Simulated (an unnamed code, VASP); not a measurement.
In4GaP6 in VASP and in the unnamed code

```xyz
11
Lattice="0.0000 0.0000 6.8110 0.0000 7.1857 0.0000 -6.2230 -3.5929 0.0000" Properties=species:S:1:pos:R:3 pbc="T T T"
Ga   -2.0743    1.1976    3.4804
In   -6.2230    1.1976    3.5085
In   -4.1093    2.4642    0.0026
In   -6.1830   -1.2662    0.0026
In   -2.1538    5.9877    0.0026
P    -2.0743    1.1976    5.8605
P    -4.1487    4.7905    5.8108
P    -6.2230    1.1976    6.0600
P    -4.0377    2.1056    2.5409
P    -6.5293   -1.1489    2.5409
P    -1.8790    6.2290    2.5409
```

Change from the starting cell: Ga on a In site beside a In vacancy, charge +0, atoms relaxed.

Alike in both runs: functional PBEsol; k mesh 2 × 2 × 2; occupations gaussian, width 0.02 eV; collinear spin.

The unnamed code relaxed the structure, and its values are those at the end. VASP's run is a single point on that final structure, the one shown.

```csv
,VASP,unnamed code
version,VASP 6.6.1,unnamed code
potentials or method,"VASP PAW PBE potentials, release 64 (Ga_d, In_d, P)","scalar-relativistic, plane waves, PAW"
plane-wave cutoff (eV),520,420
valence electrons in the cell,95,95
```

```tsv
	VASP	unnamed code	unnamed code less VASP
gap on the k mesh at the Fermi level (eV)	none	none	-
rms of the force components (eV/Å)	0.009	0.008	-0.0008
net moment per atom (μB)	0.07	0.07	0.000
size of the moment on the site where the two differ most (μB)	0.04	0.05	+0.012
```

VASP's potentials were made for PBE, not for PBEsol. Site moments also hang on the region over which each program counts them. A gap of «none» marks a metal or a gap that the smearing closes. The unnamed code's warnings: magnetization residual over threshold, seeded moment not kept.

The k mesh is coarse, so the values compare programs but aren't converged.

Cost of the runs:

|  | VASP | unnamed code |
| --- | --- | --- |
| wall time | not given | 99 s |
| run on | 1 core | 4 threads |
| processor | AMD EPYC 7R13 (Zen 3) | Intel Xeon Platinum 8488C (Sapphire Rapids) |
| launch command | `mpirun -np 1 vasp_std > vasp.out` | `dft run input.yaml --threads 4 --pin off --max-ram 10240MiB --backend cpu --events-out ev --progress --plain --runs-dir out` |

Each time is that of a single run on a shared host, so it is rough. The unnamed code's time covers its whole relaxation, of 9 steps. The unnamed code was a development build. These times show the scale of the cost.
